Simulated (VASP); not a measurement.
# In2GaN3 (I-4m2) in VASP: further runs, part 2 of 2

VASP 6.6.1.

## 3. Single point, r2SCAN (volume changed by +6%)

Contents of POSCAR:

```
In2GaN3
1.0
   -1.7343029959      1.7343029959      7.4458551287
    1.7343029959     -1.7343029959      7.4458551287
    1.7343029959      1.7343029959     -7.4458551287
Ga N In
1 3 2
Direct
    0.0000000000      0.0000000000      0.0000000000
    0.4296274191      0.9296274191      0.5000000000
    0.7500000000      0.2500000000      0.5000000000
    0.0703725809      0.5703725809      0.5000000000
    0.3395418763      0.3395418763      0.0000000000
    0.6604581237      0.6604581237      0.0000000000
```

Contents of INCAR.step1:

```
SYSTEM = In2GaN3
PREC = Accurate
ENCUT = 520
ISMEAR = -1
SIGMA = 0.02
LREAL = .FALSE.
LASPH = .TRUE.
NELM = 60
NBANDS = 36
GGA = PE
ALGO = Normal
EDIFF = 1E-4
LWAVE = .TRUE.
LCHARG = .FALSE.
```

Contents of INCAR.step2:

```
SYSTEM = In2GaN3
PREC = Accurate
ENCUT = 520
EDIFF = 1E-6
ISMEAR = -1
SIGMA = 0.02
LREAL = .FALSE.
LASPH = .TRUE.
NELM = 60
ALGO = Normal
ISIF = 2
LWAVE = .FALSE.
LCHARG = .FALSE.
METAGGA = R2SCAN
LMIXTAU = .TRUE.
NBANDS = 36
ISTART = 1
```

Contents of KPOINTS:

```
regular mesh
0
G
  8 8 8
  0 0 0
```

Potentials or basis: VASP PAW PBE potentials, release 64 (Ga_d, N, In_d).

Launch:

```sh
> cat potpaw_PBE.64/Ga_d/POTCAR potpaw_PBE.64/N/POTCAR potpaw_PBE.64/In_d/POTCAR > POTCAR
> cp INCAR.step1 INCAR
> mpirun -np 1 vasp_std > vasp.out
> cp INCAR.step2 INCAR
> mpirun -np 1 vasp_std > vasp.out
```

OUTCAR:

```text
SYSTEM = In2GaN3
   PREC = Accurate
   ENCUT = 520
   EDIFF = 1E-6
   ISMEAR = -1
   LREAL = .FALSE.
   LASPH = .TRUE.
   NELM = 60
   ISIF = 2
   METAGGA = R2SCAN
   ISTART = 1

 ion  position               nearest neighbor table
   1  0.000  0.000  0.000-   4 2.03   2 2.03   4 2.03   2 2.03   6 3.42   5 3.42   6 3.42   5 3.42
                             5 3.42   6 3.42   6 3.42   5 3.42
   2  0.430  0.930  0.500-   1 2.03   1 2.03   5 2.19   5 2.19
   3  0.750  0.250  0.500-   5 2.19   6 2.19   5 2.19   6 2.19
   4  0.070  0.570  0.500-   1 2.03   1 2.03   6 2.19   6 2.19
   5  0.340  0.340  0.000-   3 2.19   3 2.19   2 2.19   2 2.19   1 3.42   1 3.42   1 3.42   1 3.42
                             6 3.62   6 3.62   6 3.62   6 3.62
   6  0.660  0.660  0.000-   3 2.19   3 2.19   4 2.19   4 2.19   1 3.42   1 3.42   1 3.42   1 3.42
                             5 3.62   5 3.62   5 3.62   5 3.62

  LATTYP: Found a body centered tetragonal cell.
 ALAT       =     3.4686059918
 C/A-ratio  =     4.2932838992

  Lattice vectors:

 A1 = (  -1.7343029959,   1.7343029959,   7.4458551287)
 A2 = (   1.7343029959,  -1.7343029959,   7.4458551287)
 A3 = (   1.7343029959,   1.7343029959,  -7.4458551287)

Analysis of symmetry for initial positions (statically):
[... 184 lines left out ...]
 cond. band min:       5.5295717355   @ k =   0.0000   0.0000   0.0000
 fundamental gap:      0.1122183705
 Fermi energy:         5.4856973953

 k-point     1 :       0.0000    0.0000    0.0000
  band No.  band energies     occupation
      1     -10.1502      2.00000
      2      -9.8405      2.00000
      3      -9.8398      2.00000
      4      -8.5798      2.00000
      5      -8.5798      2.00000
      6      -8.5123      2.00000
[... 925 lines left out ...]
     35      14.4201      0.00000
     36      15.3535      0.00000

 [... further k-points ...]
[... 5 lines left out ...]
  --------------------------------------------------------------------------------------
  -------------------------------------------------------------------------------------
  Total       -4.1406627     -4.1406627     -4.2983283      0.0000000     -0.0000000      0.0000000
  in kB      -74.0552600    -74.0552600    -76.8750917      0.0000000     -0.0000000      0.0000000
  external PRESSURE =     -74.9952039 kB  Pullay stress =       0.0000000 kB

 VOLUME and BASIS-vectors are now :
 -----------------------------------------------------------------------------
  energy-cutoff  :      520.00
  volume of cell :       89.58
      direct lattice vectors                 reciprocal lattice vectors
    -1.734302996  1.734302996  7.445855129     0.000000000  0.288300257  0.067151454
     1.734302996 -1.734302996  7.445855129     0.288300257  0.000000000  0.067151454
     1.734302996  1.734302996 -7.445855129     0.288300257  0.288300257  0.000000000

 POSITION                                       TOTAL-FORCE (eV/Angst)
 -----------------------------------------------------------------------------------
      0.00000      0.00000      0.00000        -0.000000      0.000000      0.000000
      1.73430      0.00000      6.39789         0.000000     -0.000000     -0.099000
      0.00000      1.73430      3.72293        -0.000000      0.000000      0.000000
      1.73430     -0.00000      1.04797         0.000000     -0.000000      0.099000
      0.00000      0.00000      5.05636        -0.000000      0.000000     -0.006834
      0.00000      0.00000      9.83535        -0.000000      0.000000      0.006834
 -----------------------------------------------------------------------------------
    total drift:                               -0.000008      0.000008      0.000000

  FREE ENERGIE OF THE ION-ELECTRON SYSTEM (eV)
  ---------------------------------------------------
  free  energy   TOTEN  =       -85.3445283649 eV

  energy  without entropy=      -85.3444612272  energy(sigma->0) =      -85.34449480
```

OUTCAR.step1:

```text
SYSTEM = In2GaN3
   PREC = Accurate
   ENCUT = 520
   ISMEAR = -1
   LREAL = .FALSE.
   LASPH = .TRUE.
[... 1176 lines left out ...]
      1.73430     -0.00000      1.04797         0.000000      0.000000      0.093773
      0.00000      0.00000      5.05636         0.000000     -0.000000     -0.033366
      0.00000      0.00000      9.83535         0.000000     -0.000000      0.033366
 -----------------------------------------------------------------------------------
    total drift:                               -0.000001      0.000001      0.000000

  FREE ENERGIE OF THE ION-ELECTRON SYSTEM (eV)
  ---------------------------------------------------
  free  energy   TOTEN  =       -33.2481587616 eV

  energy  without entropy=      -33.2479149317  energy(sigma->0) =      -33.24803685
```

Run time: 28 min. Hardware: 1 thread of Intel Xeon 6975P-C (Granite Rapids), shared host; peak memory 0.64 GiB.

Results:

```yaml
Free_energy: -85.3445 eV
Pressure: -7.5 GPa
Largest_force: 0.099 eV/Å
Band_gap_on_the_k_mesh: 0.11 eV, direct
```

Forces in eV/Å, atoms in the order of the input:
```
Ga   0.000  0.000  0.000
N    0.000  0.000 -0.099
N    0.000  0.000  0.000
N    0.000  0.000  0.099
In   0.000  0.000 -0.007
In   0.000  0.000  0.007
```

Caveat: the cell differs from its parent crystal (volume changed by +6%); the PAW data sets were made with another functional, which shifts forces and pressure a little; spin-orbit coupling is left out, which moves the levels of the heavy elements. A k mesh can miss the band edges.

## 4. Single point, PBE

This run uses another cell than the first one, of 14.09 Å³/atom, 0.971 times its volume.

Contents of INCAR:

```
PREC = Accurate ; ENCUT = 520
EDIFF = 1E-6 ; ISMEAR = -1
SIGMA = 0.02 ; LREAL = F
LASPH = T ; NELM = 100
ALGO = Normal ; ISIF = 2
LWAVE = F ; LCHARG = F
GGA = PE ; NBANDS = 36
```

Contents of KPOINTS:

```
Automatic mesh
0
Gamma
  10 10 10
```

POSCAR, as its differences from that of step 3:

```diff
@@ -2,5 +2,5 @@
 1.0
-   -1.7343029959      1.7343029959      7.4458551287
-    1.7343029959     -1.7343029959      7.4458551287
-    1.7343029959      1.7343029959     -7.4458551287
+   -1.7009427086      1.7009427086      7.3026299444
+    1.7009427086     -1.7009427086      7.3026299444
+    1.7009427086      1.7009427086     -7.3026299444
 Ga N In
```

Potentials or basis: VASP PAW PBE potentials, release 64 (Ga_d, N, In_d).

Launch:

```sh
> cat potpaw_PBE.64/Ga_d/POTCAR potpaw_PBE.64/N/POTCAR potpaw_PBE.64/In_d/POTCAR > POTCAR
> mpirun -np 1 vasp_std > vasp.out
```

OUTCAR:

```text
PREC = Accurate
   ENCUT = 520
   EDIFF = 1E-6
   ISMEAR = -1
   LREAL = F
   LASPH = T
   NELM = 100
   ISIF = 2
   GGA = PE

 ion  position               nearest neighbor table
   1  0.000  0.000  0.000-   4 1.99   2 1.99   4 1.99   2 1.99   5 3.36   6 3.36   6 3.36   6 3.36
                             5 3.36   5 3.36   6 3.36   5 3.36
   2  0.430  0.930  0.500-   1 1.99   1 1.99   5 2.15   5 2.15
   3  0.750  0.250  0.500-   5 2.15   6 2.15   5 2.15   6 2.15
   4  0.070  0.570  0.500-   1 1.99   1 1.99   6 2.15   6 2.15
   5  0.340  0.340  0.000-   3 2.15   3 2.15   2 2.15   2 2.15   1 3.36   1 3.36   1 3.36   1 3.36
[... 1147 lines left out ...]
  Total        2.4865036      2.4865036      2.4777424      0.0000000      0.0000000      0.0000000
  in kB       47.1390713     47.1390713     46.9729770      0.0000000      0.0000000      0.0000000
  external PRESSURE =      47.0837066 kB  Pullay stress =       0.0000000 kB

 VOLUME and BASIS-vectors are now :
 -----------------------------------------------------------------------------
  energy-cutoff  :      520.00
  volume of cell :       84.51
      direct lattice vectors                 reciprocal lattice vectors
    -1.700942709  1.700942709  7.302629944     0.000000000  0.293954639  0.068468484
     1.700942709 -1.700942709  7.302629944     0.293954639  0.000000000  0.068468484
     1.700942709  1.700942709 -7.302629944     0.293954639  0.293954639  0.000000000

 POSITION                                       TOTAL-FORCE (eV/Angst)
 -----------------------------------------------------------------------------------
      0.00000      0.00000      0.00000         0.000000     -0.000000     -0.000000
      1.70094     -0.00000      6.27482        -0.000000     -0.000000     -0.015576
     -0.00000      1.70094      3.65131         0.000000     -0.000000     -0.000000
      1.70094      0.00000      1.02781         0.000000      0.000000      0.015576
      0.00000      0.00000      4.95910        -0.000000      0.000000     -0.019800
      0.00000      0.00000      9.64616        -0.000000      0.000000      0.019800
 -----------------------------------------------------------------------------------
    total drift:                               -0.000001      0.000001      0.000000

  FREE ENERGIE OF THE ION-ELECTRON SYSTEM (eV)
  ---------------------------------------------------
  free  energy   TOTEN  =       -33.2298030198 eV

  energy  without entropy=      -33.2296722173  energy(sigma->0) =      -33.22973762
```

OSZICAR:

```text
N       E                     dE             d eps       ncg     rms          rms(c)
DAV:   1     0.568750472857E+03    0.56875E+03   -0.26102E+04  7880   0.232E+03
DAV:   2     0.588411691297E+02   -0.50991E+03   -0.48819E+03  7624   0.544E+02
DAV:   3    -0.331945241599E+02   -0.92036E+02   -0.89707E+02  8344   0.208E+02
DAV:   4    -0.396984983710E+02   -0.65040E+01   -0.64409E+01  9948   0.553E+01
DAV:   5    -0.398593448485E+02   -0.16085E+00   -0.16062E+00  9732   0.937E+00    0.169E+01
DAV:   6    -0.330906729493E+02    0.67687E+01   -0.21370E+01 13180   0.554E+01    0.103E+01
DAV:   7    -0.332825153246E+02   -0.19184E+00   -0.30973E+00  8144   0.116E+01    0.377E+00
DAV:   8    -0.332424707944E+02    0.40045E-01   -0.22612E-01 12132   0.443E+00    0.185E+00
DAV:   9    -0.332297540136E+02    0.12717E-01   -0.45690E-02 11572   0.337E+00    0.402E-01
DAV:  10    -0.332292708974E+02    0.48312E-03   -0.63289E-03 11640   0.895E-01    0.216E-01
DAV:  11    -0.332297609407E+02   -0.49004E-03   -0.19695E-03 11028   0.421E-01    0.951E-02
DAV:  12    -0.332298296047E+02   -0.68664E-04   -0.26007E-04  8964   0.125E-01    0.511E-02
DAV:  13    -0.332298004505E+02    0.29154E-04   -0.92288E-05 10944   0.147E-01    0.157E-02
DAV:  14    -0.332298030644E+02   -0.26139E-05   -0.17226E-05  8212   0.231E-02    0.885E-03
DAV:  15    -0.332298030198E+02    0.44592E-07   -0.23310E-06  7272   0.192E-02
   1 F= -.33229803E+02 E0= -.33229738E+02  d E =-.130803E-03
```

stdout:

```text
POSCAR found type information on POSCAR GaN In
 POSCAR found :  3 types and       6 ions
 scaLAPACK will be used
 LDA part: xc-table for (Slater+PW92), standard interpolation
 POSCAR, INCAR and KPOINTS ok, starting setup
 FFT: planning ... GRIDC
 FFT: planning ... GRID_SOFT
 FFT: planning ... GRID
 WAVECAR not read
 entering main loop
```

Wall time 10 min (1 thread of Intel Xeon 6975P-C (Granite Rapids), shared host); peak memory 0.64 GiB.

What came out:

* Free energy: -33.2298 eV
* Pressure: 4.7 GPa
* Largest force: 0.020 eV/Å

Forces on the atoms (eV/Å):
```
Ga   0.000  0.000  0.000
N    0.000  0.000 -0.016
N    0.000  0.000  0.000
N    0.000  0.000  0.016
In   0.000  0.000 -0.020
In   0.000  0.000  0.020
```

Caveat: spin-orbit coupling is left out, which moves the levels of the heavy elements.

## 5. Overview

| level | cell | k mesh | gap on the mesh (eV) | pressure (GPa) | largest force (eV/Å) |
| --- | --- | --- | --- | --- | --- |
| r2SCAN | a = 7.765 Å, angles 154.4, 154.4, 36.5°, 6 atoms | 8 × 8 × 8 | 0.23 | -3.8 | 0.06 |
| r2SCAN | a = 7.839 Å, angles 154.4, 154.4, 36.5°, 6 atoms | 8 × 8 × 8 | 0.11 | -7.5 | 0.10 |
| PBE | a = 7.689 Å, angles 154.4, 154.4, 36.5°, 6 atoms | 10 × 10 × 10 | - | 4.7 | 0.02 |

Alike in all rows: task single point; potentials or basis VASP PAW PBE potentials, release 64 (Ga_d, N, In_d); no spin polarisation; cutoff (eV) 520; smearing fermi-dirac 0.02 eV.

Caveats: spin-orbit coupling is left out, which moves the levels of the heavy elements; the PAW data sets were made with another functional, which shifts forces and pressure a little (some runs).

Total energies depend on the potentials used, so only differences within one code and one set of settings carry meaning.
